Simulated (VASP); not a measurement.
Input of a VASP 6.6.1 run:

File INCAR:

```
SYSTEM = Ta8HO20
PREC = Accurate ; ENCUT = 520
EDIFF = 1E-6 ; ISMEAR = -1
SIGMA = 0.01 ; LREAL = .False.
LASPH = .True. ; NELM = 120
ALGO = Normal ; ISIF = 2
LWAVE = .False. ; LCHARG = .False.
GGA = PS ; NELECT = 210.0
NBANDS = 124 ; GGA_COMPAT = .False.
```

Contents of KPOINTS:

```
Automatic mesh
0
Gamma
  1 1 1
  0 0 0
```

POSCAR

```
Ta8HO20
1.0
    0.0000000000     11.9846651800      3.5696847700
    5.7020527300      0.0000000000      3.5696847700
    5.7020527300     11.9846651800      0.0000000000
Ta O H
8 20 1
Direct
    0.1089648729      0.3958805451      0.7392710058
    0.5999132046      0.8869071568      0.2483273467
    0.3821250459      0.0999766272      0.7573334033
    0.8957715835      0.6137017586      0.2436873663
    0.2735658285      0.2630347744      0.3676838755
    0.7334922526      0.7229469948      0.9077838034
    0.2428970160      0.2474496428      0.1084271083
    0.7483143010      0.7528179684      0.6030579531
    0.3442483069      0.6515312168      0.5559876060
    0.8117364370      0.1841635455      0.0478642982
    0.1985257651      0.7972078162      0.9264218073
    0.6601951949      0.3356179452      0.4534573603
    0.3971107480      0.5990746939      0.1991881801
    0.9549515481      0.0408433832      0.6638398582
    0.0605565636      0.9352464915      0.3247650061
    0.5491634819      0.4465605747      0.8075490133
    0.3895496656      0.0260226035      0.3445213216
    0.9699800622      0.6064011487      0.7640684647
    0.0526112690      0.4060264275      0.2129389114
    0.5897040088      0.9431030463      0.6758572540
    0.2115860650      0.3135869183      0.5536418210
    0.6822953172      0.7841058743      0.0830614835
    0.2809870490      0.1681369222      0.9474141436
    0.8277198606      0.7146992478      0.4007825447
    0.2168359270      0.2137850099      0.7805395375
    0.7818962972      0.7791552687      0.2155566830
    0.2834609677      0.2619617028      0.2145396782
    0.7339663360      0.7122283094      0.7640677543
   -0.3991478988      0.3950912380      1.0890853209
```

Potentials or basis: VASP PAW PBE potentials, release 64 (Ta_pv, O, H).

The run is started by

```sh
$ cat potpaw_PBE.64/Ta_pv/POTCAR potpaw_PBE.64/O/POTCAR potpaw_PBE.64/H/POTCAR > POTCAR
$ mpirun -np 1 vasp_gam > vasp.out
```

Question: What does it give for the largest force?

Answer: 0.155 eV/Å.

Forces on the atoms (eV/Å):
```
Ta   0.078  0.081  0.004
Ta   0.082  0.080 -0.005
Ta  -0.128 -0.007  0.021
Ta  -0.125 -0.006 -0.022
Ta   0.055  0.010  0.001
Ta   0.053  0.014 -0.010
Ta  -0.127  0.021 -0.007
Ta  -0.127  0.018  0.009
O    0.042  0.080  0.001
O    0.072  0.011  0.000
O   -0.098 -0.019  0.002
O   -0.033 -0.030 -0.001
O    0.107 -0.055  0.002
O    0.021 -0.035  0.005
O   -0.061  0.045 -0.001
O   -0.064  0.004 -0.001
O   -0.038 -0.008 -0.039
O   -0.039 -0.005  0.042
O    0.134 -0.076 -0.014
O    0.133 -0.074  0.014
O   -0.131 -0.077  0.016
O   -0.131 -0.078 -0.017
O    0.131  0.079 -0.012
O    0.129  0.077  0.012
O    0.026 -0.059 -0.027
O    0.026 -0.056  0.027
O    0.007  0.035  0.012
O    0.007  0.035 -0.014
H   -0.001 -0.004  0.001
```

Caveat: the k points lie up to 1.07 Å⁻¹ apart, too coarse for converged energies, forces and pressures; the cell carries a net charge on a neutralising background, which shifts energy and pressure; the PAW data sets were made with another functional, which shifts forces and pressure a little.

Run time: the PBEsol single point behind this (29 atoms in its input) took 3.4 min of wall time on one MPI rank of Intel Xeon 8481C. The host was shared with other jobs, which can slow a run.
